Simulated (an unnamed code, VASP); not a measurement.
CuO: VASP beside the unnamed code

The input INCAR:

```
SYSTEM = CuO
  PREC = Accurate
  ENCUT = 820
  EDIFF = 1E-6
  ISMEAR = -1
  SIGMA = 0.05
  LREAL = .False.
  LASPH = .True.
  NELM = 120
  ALGO = Normal
  ISIF = 2
  LWAVE = .False.
  LCHARG = .True.
  GGA = RP
  IVDW = 13
  LELF = .True.
  LVHAR = .True.
  NBANDS = 33
  GGA_COMPAT = .False.
```

KPOINTS

```
regular mesh
0
Gamma
  10 10 5
  0 0 0
```

POSCAR

```
CuO
1.0
    2.2940437287     -1.6763657078      0.0000000000
    2.2940437287      1.6763657078      0.0000000000
   -0.8326750593      0.0000000000      4.9546185987
Cu O
2 2
Direct
    0.5000000000      0.0000000000      0.5000000000
    0.0000000000      0.5000000000      0.0000000000
    0.4184000000      0.5816000000      0.7500000000
    0.5816000000      0.4184000000      0.2500000000
```

Contents of input.yaml:

```yaml
crystal:
  lattice:
    - [2.2940437287, -1.6763657078, 0.0]
    - [2.2940437287, 1.6763657078, 0.0]
    - [-0.8326750593, 0.0, 4.9546185987]
  atoms:
    - { symbol: Cu, position: [0.5, 0.0, 0.5] }
    - { symbol: Cu, position: [0.0, 0.5, 0.0] }
    - { symbol: O, position: [0.4184, 0.5816, 0.75] }
    - { symbol: O, position: [0.5816, 0.4184, 0.25] }
hamiltonian:
  xc: rpbe
  pseudopotentials: { kind: paw }
  dispersion: d4
kpoints:
  mp_grid: { grid: [10, 10, 5] }
scf:
  occupations: { method: fermi_dirac, width: 0.05 }
output:
  forces: true
  stress: true
  eigenvalues: true
```

Alike in both runs: task single point; functional RPBE; dispersion D4; k mesh 10 × 10 × 5; occupations fermi-dirac, width 0.05 eV; no spin polarisation.

|  | VASP | unnamed code |
| --- | --- | --- |
| version | VASP 6.6.1 | unnamed code |
| potentials or method | VASP PAW PBE potentials, release 64 (Cu_sv_GW, O) | unnamed-code PAW |
| plane-wave cutoff (eV) | 820 | 420 |
| valence electrons in the cell | 50 | 50 |

VASP gave:

```
gap on the k mesh at the Fermi level (eV)                     : none
pressure (GPa)                                                : 13.5
traceless stress, the component that is largest in VASP (GPa) : -3.44
rms of the force components (eV/Å)                            : 0.012
```

Q: What did the unnamed code give for the same quantities?

A: gap on the k mesh at the Fermi level (eV): none; pressure (GPa): 14.5; traceless stress, the component that is largest in VASP (GPa): -3.47; rms of the force components (eV/Å): 0.010.

VASP's potentials were made for PBE, not for RPBE. Atom by atom the forces differ by 0.001 eV/Å (rms over components). A gap of «none» marks a metal or a gap that the smearing closes.

How long it took:

|  | VASP | unnamed code |
| --- | --- | --- |
| wall time | not given | 4.1 s |
| run on | 1 core | 2 threads |
| processor | Intel Xeon Platinum 8488C (Sapphire Rapids) | Arm Neoverse V1 |
| launch command | `mpirun -np 1 vasp_std > vasp.out` | `dft run input.yaml --threads 2 --pin off --max-ram 5120MiB --backend cpu --events-out ev --progress --plain --runs-dir out` |

Each time is that of a single run on a host shared with other jobs, which can slow it. A run may also have computed things that aren't shown. The unnamed code was a development build.
